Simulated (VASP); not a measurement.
# Al15InN16 (a cell with a defect) in VASP: relaxation of the atoms with PBE

Aim: the relaxation of the atoms of Al15InN16 (a cell with a defect) with PBE.

Everything below comes from runs of VASP 6.6.1. Logs are shortened: lines on timing, memory, paths and dates and some standing lists are left out, and cuts for length are marked.

### 1 The cell of the first run

The cell holds a defect, 32 atoms: a = 6.260 Å, b = 6.260 Å, c = 10.035 Å, α = 90.00°, β = 90.00°, γ = 120.00°.

### 2 Relaxation of the atoms, PBE, collinear spin

File INCAR:

```
SYSTEM = Al15InN16
PREC = Accurate
ENCUT = 520
EDIFF = 1E-6
ISMEAR = 0
SIGMA = 0.01
LREAL = Auto
LASPH = .True.
NELM = 150
ALGO = Normal
ISIF = 2
LWAVE = .False.
LCHARG = .False.
ISPIN = 2
MAGMOM = 0 0 0 0 0 0 0 0 0 0 0 0 0 0 0 0.05 0.12 0 0 0.12 0.03 0 0.01 0.02 0.03 0.01 0.01 0.02 0.01 0 0 0.01
LORBIT = 11
NUPDOWN = 1.0
GGA = PE
IBRION = 2
NSW = 100
EDIFFG = -0.03
NELECT = 139.0
```

File KPOINTS:

```
Automatic mesh
0
Gamma
  1 1 1
  0.25 0.25 0.25
```

File POSCAR:

```
Al15InN16
1.0
    6.2595139100      0.0000000600      0.0000000000
   -3.1297570100      5.4208980300      0.0000000000
    0.0000000000      0.0000000000     10.0348065900
Al In N
15 1 16
Direct
    0.3333333300      0.1666666700      0.2496176900
    0.3333333300      0.1666666700      0.7496176900
    0.1666666700      0.3333333300      0.9996176900
    0.3333333300      0.6666666700      0.2496176900
    0.1666666700      0.8333333300      0.4996176900
    0.3333333300      0.6666666700      0.7496176900
    0.1666666700      0.8333333300      0.9996176900
    0.8333333300      0.1666666700      0.2496176900
    0.6666666700      0.3333333300      0.4996176900
    0.8333333300      0.1666666700      0.7496176900
    0.6666666700      0.3333333300      0.9996176900
    0.8333333300      0.6666666700      0.2496176900
    0.6666666700      0.8333333300      0.4996176900
    0.8333333300      0.6666666700      0.7496176900
    0.6666666700      0.8333333300      0.9996176900
    0.1666666700      0.3333333300      0.4996176900
    0.3333333300      0.1666666700      0.4403823100
    0.1666666700      0.3333333300      0.1903823100
    0.3333333300      0.1666666700      0.9403823100
    0.1666666700      0.3333333300      0.6903823100
    0.3333333300      0.6666666700      0.4403823100
    0.1666666700      0.8333333300      0.1903823100
    0.3333333300      0.6666666700      0.9403823100
    0.1666666700      0.8333333300      0.6903823100
    0.8333333300      0.1666666700      0.4403823100
    0.6666666700      0.3333333300      0.1903823100
    0.8333333300      0.1666666700      0.9403823100
    0.6666666700      0.3333333300      0.6903823100
    0.8333333300      0.6666666700      0.4403823100
    0.6666666700      0.8333333300      0.1903823100
    0.8333333300      0.6666666700      0.9403823100
    0.6666666700      0.8333333300      0.6903823100
```

Potentials or basis: VASP PAW PBE potentials, release 64 (Al, In_d, N).

Run with:

```sh
cat potpaw_PBE.64/Al/POTCAR potpaw_PBE.64/In_d/POTCAR potpaw_PBE.64/N/POTCAR > POTCAR
mpirun -np 1 vasp_std > vasp.out
```

OUTCAR:

```text
SYSTEM = Al15InN16
   PREC = Accurate
   ENCUT = 520
   EDIFF = 1E-6
   ISMEAR = 0
   LREAL = Auto
   LASPH = .True.
   NELM = 150
   ISIF = 2
   ISPIN = 2
   LORBIT = 11
   NUPDOWN = 1.0
   GGA = PE
   IBRION = 2
   NSW = 100
   EDIFFG = -0.03
   NELECT = 139.0

 ion  position               nearest neighbor table
   1  0.333  0.167  0.250-  18 1.90  26 1.90  22 1.90  17 1.91   3 3.09  16 3.09  11 3.09   9 3.09
                             7 3.09   5 3.09  12 3.13  12 3.13   8 3.13   8 3.13   4 3.13   4 3.13
   2  0.333  0.167  0.750-  20 1.90  28 1.90  24 1.90  19 1.91   3 3.09  16 3.09  11 3.09   9 3.09
                             7 3.09   5 3.09  14 3.13  14 3.13  10 3.13  10 3.13   6 3.13   6 3.13
   3  0.167  0.333  1.000-  19 1.90  27 1.90  23 1.90  18 1.91   1 3.09   2 3.09   8 3.09  10 3.09
                             4 3.09   6 3.09  15 3.13  15 3.13  11 3.13  11 3.13   7 3.13   7 3.13
   4  0.333  0.667  0.250-  22 1.90  30 1.90  18 1.90  21 1.91   5 3.09   7 3.09  13 3.09  15 3.09
                             3 3.09  16 3.09   8 3.13   8 3.13  12 3.13  12 3.13   1 3.13   1 3.13
   5  0.167  0.833  0.500-  21 1.90  29 1.90  17 1.90  24 1.91   4 3.09   6 3.09  12 3.09  14 3.09
                             1 3.09   2 3.09   9 3.13   9 3.13  13 3.13  13 3.13  16 3.13  16 3.13
   6  0.333  0.667  0.750-  24 1.90  32 1.90  20 1.90  23 1.91   5 3.09   7 3.09  13 3.09  15 3.09
                             3 3.09  16 3.09  10 3.13  10 3.13  14 3.13  14 3.13   2 3.13   2 3.13
   7  0.167  0.833  1.000-  23 1.90  31 1.90  19 1.90  22 1.91   4 3.09   6 3.09  12 3.09  14 3.09
                             1 3.09   2 3.09  11 3.13  11 3.13  15 3.13  15 3.13   3 3.13   3 3.13
   8  0.833  0.167  0.250-  26 1.90  18 1.90  30 1.90  25 1.91   9 3.09  11 3.09   3 3.09  16 3.09
                            15 3.09  13 3.09   4 3.13   4 3.13   1 3.13   1 3.13  12 3.13  12 3.13
   9  0.667  0.333  0.500-  25 1.90  17 1.90  29 1.90  28 1.91   8 3.09  10 3.09   1 3.09   2 3.09
[... 17 lines left out ...]
  19  0.333  0.167  0.940-   3 1.90  11 1.90   7 1.90   2 1.91
  20  0.167  0.333  0.690-   2 1.90  10 1.90   6 1.90  16 1.91
  21  0.333  0.667  0.440-   5 1.90  13 1.90  16 1.90   4 1.91
  22  0.167  0.833  0.190-   4 1.90  12 1.90   1 1.90   7 1.91
[... 8 lines left out ...]
  31  0.833  0.667  0.940-  15 1.90   7 1.90  11 1.90  14 1.91
  32  0.667  0.833  0.690-  14 1.90   6 1.90  10 1.90  13 1.91

  LATTYP: Found a hexagonal cell.
 ALAT       =     6.2595139100
 C/A-ratio  =     1.6031287308

  Lattice vectors:

 A1 = (   6.2595139100,   0.0000000600,   0.0000000000)
 A2 = (  -3.1297570100,   5.4208980300,   0.0000000000)
 A3 = (   0.0000000000,   0.0000000000,  10.0348065900)

Analysis of symmetry for initial positions (statically):
=====================================================================
 Subroutine PRICEL returns:
 Original cell was already a primitive cell.

 Routine SETGRP: Setting up the symmetry group for a
 hexagonal supercell.

 Subroutine GETGRP returns: Found  6 space group operations
 (whereof  2 operations were pure point group operations)
 out of a pool of 24 trial point group operations.

The static configuration has the point symmetry C_1h.
 The point group associated with its full space group is C_3v.

Analysis of symmetry for dynamics (positions and initial velocities):
=====================================================================
 Subroutine PRICEL returns:
 Original cell was already a primitive cell.

 Routine SETGRP: Setting up the symmetry group for a
 hexagonal supercell.

 Subroutine GETGRP returns: Found  6 space group operations
 (whereof  2 operations were pure point group operations)
 out of a pool of 24 trial point group operations.

The dynamic configuration has the point symmetry C_1h.
 The point group associated with its full space group is C_3v.

Analysis of structural, dynamic, and magnetic symmetry:
=====================================================================
 Subroutine PRICEL returns:
 Original cell was already a primitive cell.

 Routine SETGRP: Setting up the symmetry group for a
 hexagonal supercell.

 Subroutine GETGRP returns: Found  1 space group operations
 (whereof  1 operations were pure point group operations)
 out of a pool of 24 trial point group operations.

The overall configuration has the point symmetry C_1 .

 Subroutine INISYM returns: Found  1 space group operations
 (whereof  1 operations are pure point group operations),
[... 143 lines left out ...]
   ISIF   =      2    stress and relaxation
   ISYM   =      2    0-nonsym 1-usesym 2-fastsym
   POTIM  = 0.5000    time-step for ionic-motion
   TEBEG  =    0.0;   TEEND  =   0.0 temperature during run
   PSTRESS=    0.0 pullay stress
   NELECT =     139.0000    total number of electrons
   NUPDOWN=       1.0000    fix difference up-down
   EMIN   =  10.00;   EMAX   =-10.00  energy-range for DOS
   EFERMI =   0.00;   METHOD = LEGACY
   ISMEAR =     0;   SIGMA  =   0.01  broadening in eV -4-tet -1-fermi 0-gaus
   EFERMI_NEDOS =   21; number of points for ismear=-14 and -15
   IALGO  =     38    algorithm
   IMIX   =      4    mixing-type and parameters
     AMIX     =   0.40;   BMIX     =  1.00
     AMIX_MAG =   1.60;   BMIX_MAG =  1.00
  volume/ion in A,a.u.               =      10.64        71.81
  Fermi-wavevector in a.u.,A,eV,Ry     =   1.214431  2.294942 20.066450  1.474842
  Thomas-Fermi vector in A             =   2.349851
   LORBIT       =     11    0 simple, 1 ext, 2 COOP (PROOUT), +10 PAW based schemes
   GGA     = PE    functional components
   LHFCALC =     F    Hartree Fock is set to
   AEXX    =    0.0000 exact exchange contribution
   IVDW    =     0    specifies the selected vdW correction
   LEPSILON=     F    determine dielectric tensor
   LRPA    =     F    only Hartree local field effects (RPA)
 conjugate gradient relaxation of ions
 spin polarized calculation
 Gauss-broadening in eV      SIGMA  =   0.01
  energy-cutoff  :      520.00
  volume of cell :      340.50
 maximum number of plane-waves:      9148
 NGX is ok and might be reduce to    48

--------------------------------------- Ionic step        1  -------------------------------------------

 number of electron     138.9999987 magnetization       0.9999601

 Free energy of the ion-electron system (eV)
  ---------------------------------------------------
  ext. energy  EPLUGINS =         0.00000000
  ---------------------------------------------------
  free energy    TOTEN  =      -222.87472286 eV

  energy without entropy =     -222.87472286  energy(sigma->0) =     -222.87472286

------------------------ aborting loop because EDIFF is reached ----------------------------------------

  FORCE on cell =-STRESS in cart. coord.  units (eV):
  Direction    XX          YY          ZZ          XY          YZ          ZX
  --------------------------------------------------------------------------------------
  -------------------------------------------------------------------------------------
  Total       20.8518918     20.8519005     35.1390222      0.0000112     -0.0000054      0.0000195
  in kB       98.1149505     98.1149916    165.3405578      0.0000526     -0.0000252      0.0000916
  external PRESSURE =     120.5235000 kB  Pullay stress =       0.0000000 kB
[... 179 lines left out ...]
  FREE ENERGIE OF THE ION-ELECTRON SYSTEM (eV)
  ---------------------------------------------------
  free  energy   TOTEN  =      -224.6743609487 eV

  energy  without entropy=     -224.6743609487  energy(sigma->0) =     -224.67436095

[... ionic steps 4 to 15 ...]

--------------------------------------- Ionic step       16  -------------------------------------------

 number of electron     139.0000001 magnetization       1.0000000

------------------------ aborting loop because EDIFF is reached ----------------------------------------
[... 127 lines left out ...]
--------------------------------------- Ionic step       18  -------------------------------------------

 number of electron     139.0000000 magnetization       1.0000000

 Free energy of the ion-electron system (eV)
  ---------------------------------------------------
  ext. energy  EPLUGINS =         0.00000000
  ---------------------------------------------------
  free energy    TOTEN  =      -225.06239297 eV

  energy without entropy =     -225.06239297  energy(sigma->0) =     -225.06239297

 E-fermi :   6.3448     XC(G=0): -11.0177

 val. band max:       10.6977661768   @ k =  -0.2500   0.5000   0.2500
 cond. band min:      11.1937623210   @ k =   0.2500   0.2500   0.2500
 fundamental gap:      0.4959961443
 Fermi energy:        10.7501444701

 spin component 1

 k-point     1 :       0.2500    0.2500    0.2500
  band No.  band energies     occupation
      1      -8.4393      1.00000
      2      -8.0193      1.00000
      3      -7.8431      1.00000
      4      -7.7730      1.00000
      5      -7.5359      1.00000
      6      -7.3847      1.00000
[... 493 lines left out ...]
     80      13.0558      0.00000
     81      13.2755      0.00000
 Fermi energy:         6.3447695982

 spin component 2

 k-point     1 :       0.2500    0.2500    0.2500
  band No.  band energies     occupation
      1      -8.4122      1.00000
      2      -7.9711      1.00000
      3      -7.8237      1.00000
      4      -7.7340      1.00000
      5      -7.4984      1.00000
      6      -7.3396      1.00000
[... 493 lines left out ...]
     80      13.1003      0.00000
     81      13.3384      0.00000
 [bands above 81 left out]

------------------------ aborting loop because EDIFF is reached ----------------------------------------

  FORCE on cell =-STRESS in cart. coord.  units (eV):
  Direction    XX          YY          ZZ          XY          YZ          ZX
  --------------------------------------------------------------------------------------
  -------------------------------------------------------------------------------------
  Total       19.9771432     19.9771467     33.8643005     -0.0000025     -0.0000041     -0.0000044
  in kB       93.9989730     93.9989895    159.3425767     -0.0000116     -0.0000191     -0.0000205
  external PRESSURE =     115.7801797 kB  Pullay stress =       0.0000000 kB
[... 47 lines left out ...]
  FREE ENERGIE OF THE ION-ELECTRON SYSTEM (eV)
  ---------------------------------------------------
  free  energy   TOTEN  =      -225.0623929716 eV

  energy  without entropy=     -225.0623929716  energy(sigma->0) =     -225.06239297

 reached required accuracy - stopping structural energy minimisation

 total charge

# of ion       s       p       d       tot
------------------------------------------
    1        0.379   0.442   0.000   0.821
    2        0.380   0.449   0.000   0.830
    3        0.370   0.422   0.000   0.792
    4        0.379   0.442   0.000   0.821
    5        0.376   0.442   0.000   0.819
    6        0.380   0.449   0.000   0.830
[... 24 lines left out ...]
   31        1.230   2.619   0.000   3.849
   32        1.230   2.608   0.000   3.838
--------------------------------------------------
tot         26.329  49.442   9.988  85.759

 magnetization (x)

# of ion       s       p       d       tot
------------------------------------------
    1        0.001   0.002   0.000   0.004
    2        0.000   0.001   0.000   0.001
    3        0.001   0.004   0.000   0.005
    4        0.001   0.002   0.000   0.004
    5       -0.000   0.001   0.000   0.001
    6        0.000   0.001   0.000   0.001
[... 24 lines left out ...]
   31        0.000   0.000   0.000   0.000
   32        0.002   0.006   0.000   0.008
--------------------------------------------------
tot          0.194   0.377  -0.000   0.571
```

It took 2.1 h on 1 thread of Oxide Virtual Turin-like, shared host; peak memory 0.69 GiB.

Results:

* Free energy: -225.0624 eV
* Energy gained by relaxing: 68.4 meV/atom
* Ionic steps: 18
* Largest force after relaxing: 0.029 eV/Å
* Net moment: 1.00 μB per cell
* Site moments: Al +0.00, +0.01, -0.00 (each value once); In +0.16; N +0.07, -0.00, +0.01, +0.14, +0.00 (each value once) μB
* Valence electrons inside the program's atomic spheres: Al 0.82, 0.83, 0.79, 0.84, 0.81 (each value once); In 11.70; N 3.86, 3.83, 3.88, 3.87, 3.84, 3.85 (each value once)

Forces in eV/Å, atoms in the order of the input:
```
Al   0.015 -0.009  0.010
Al  -0.004  0.002 -0.004
Al   0.000  0.000 -0.017
Al   0.000  0.017  0.010
Al   0.010  0.006  0.000
Al   0.000 -0.005 -0.004
Al   0.007  0.004 -0.009
Al  -0.015 -0.009  0.010
Al   0.000 -0.011  0.000
Al   0.004  0.002 -0.004
Al   0.000 -0.008 -0.009
Al   0.000  0.000 -0.020
Al  -0.010  0.006  0.000
Al   0.000  0.000  0.014
Al  -0.007  0.004 -0.009
In   0.000  0.000  0.007
N   -0.010  0.006 -0.007
N    0.000  0.000 -0.015
N    0.005 -0.003  0.014
N    0.000  0.000  0.023
N    0.000 -0.012 -0.007
N    0.006  0.003 -0.005
N    0.000  0.005  0.014
N    0.009  0.005  0.000
N    0.010  0.006 -0.007
N    0.000 -0.007 -0.005
N   -0.005 -0.003  0.014
N    0.000 -0.010  0.000
N    0.000  0.000 -0.014
N   -0.006  0.003 -0.005
N    0.000  0.000  0.029
N   -0.009  0.005  0.000
```

Step by step:
```
step  energy change (eV)  largest force (eV/Å)  pressure (GPa)
   1              0.0000                5.6264           12.05
   2             -1.6245                1.6338           12.14
   3             -1.7996                0.6839           10.92
   4             -1.9635                0.7237           11.10
   5             -1.9662                0.7263           11.11
   6             -2.0505                0.6097           11.40
   7             -2.0723                0.4709           11.56
   8             -2.1257                0.3038           11.71
   9             -2.1257                0.3046           11.71
  10             -2.1557                0.3111           11.70
  11             -2.1564                0.3395           11.69
  12             -2.1756                0.1654           11.63
  13             -2.1789                0.1726           11.59
  14             -2.1840                0.1298           11.60
  15             -2.1858                0.0874           11.60
  16             -2.1869                0.0683           11.57
  17             -2.1871                0.0593           11.58
  18             -2.1877                0.0294           11.58
```

Final structure:
```
Al In N
1.0
     6.25951    0.00000    0.00000
    -3.12976    5.42090    0.00000
     0.00000    0.00000   10.03481
Al In N
15 1 16
Direct
  0.33426 0.16574 0.24341
  0.33569 0.16431 0.75624
  0.16667 0.33333 0.98954
  0.33426 0.66852 0.24341
  0.16916 0.83458 0.49787
  0.33569 0.67138 0.75624
  0.16465 0.83233 0.00089
  0.83148 0.16574 0.24341
  0.66542 0.33084 0.49787
  0.82862 0.16431 0.75624
  0.66767 0.33535 0.00089
  0.83333 0.66667 0.25078
  0.66542 0.83458 0.49787
  0.83333 0.66667 0.74727
  0.66767 0.83233 0.00089
  0.16667 0.33333 0.50903
  0.34823 0.15177 0.42732
  0.16667 0.33333 0.18407
  0.33779 0.16221 0.94517
  0.16667 0.33333 0.73771
  0.34823 0.69645 0.42732
  0.16150 0.83075 0.18664
  0.33779 0.67558 0.94517
  0.16889 0.83445 0.69090
  0.80355 0.15177 0.42732
  0.66925 0.33850 0.18664
  0.82442 0.16221 0.94517
  0.66555 0.33111 0.69090
  0.83333 0.66667 0.43963
  0.66925 0.83075 0.18664
  0.83333 0.66667 0.93669
  0.66555 0.83445 0.69090
```

Caveat: the k points lie up to 0.58 Å⁻¹ apart; the cell carries a net charge on a neutralising background, which shifts energy and pressure; the cell is charged against a uniform background, so pressure and absolute levels hang on convention; spin-orbit coupling is left out, which moves the levels of the heavy elements; the total moment is fixed, so each spin has its own Fermi level and the state may be an excited one.
